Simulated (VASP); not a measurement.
Input of a VASP 6.6.1 run:

INCAR

```
ALGO = Normal
EDIFF = 1E-6
ENCUT = 520
GGA = PE
ISIF = 2
ISMEAR = 0
LASPH = T
LCHARG = F
LREAL = F
LWAVE = F
NBANDS = 44
NELM = 60
PREC = Accurate
SIGMA = 0.1
```

File KPOINTS:

```
k-points
0
Gamma
  4 4 4
```

The input POSCAR:

```
SiO2
1.0
    3.9590012462     -3.8283457865      0.0000000000
    3.9590012462      3.8283457865      0.0000000000
   -3.8788401923      0.0000000000      5.6170347553
Si O
4 8
Direct
    0.7529252602      0.6469150138      0.7441068475
    0.3530849862      0.2470747398      0.2558931525
    0.8591692997      0.9660898680      0.2519490004
    0.0339101320      0.1408307003      0.7480509996
    0.4730110245      0.5269889755      0.5000000000
    0.7399406958      0.6995200099      0.9945901897
    0.8397150708      0.9380577645      0.7622784561
    0.9481244686      0.4168044431      0.7186431136
    0.0619422355      0.1602849292      0.2377215439
    0.5831955569      0.0518755314      0.2813568864
    0.3004799901      0.2600593042      0.0054098103
    0.0572604593      0.9427395407      0.5000000000
```

Potentials or basis: VASP PAW PBE potentials, release 64 (Si, O).

Run with:

```console
$ cat potpaw_PBE.64/Si/POTCAR potpaw_PBE.64/O/POTCAR > POTCAR
$ mpirun -np 1 vasp_std > vasp.out
```

(1) What does it give for the largest force?

(2) What does it give for the pressure?

(3) Estimate the band gap on the k mesh.

Results:

(1) 0.162 eV/Å.

(2) 0.2 GPa.

(3) 4.99 eV.

Run time: the PBE single point behind this (12 atoms in its input) needed 2 min on one MPI rank of AMD EPYC 9R45 (Zen 5). The host was shared, so the time is rough.
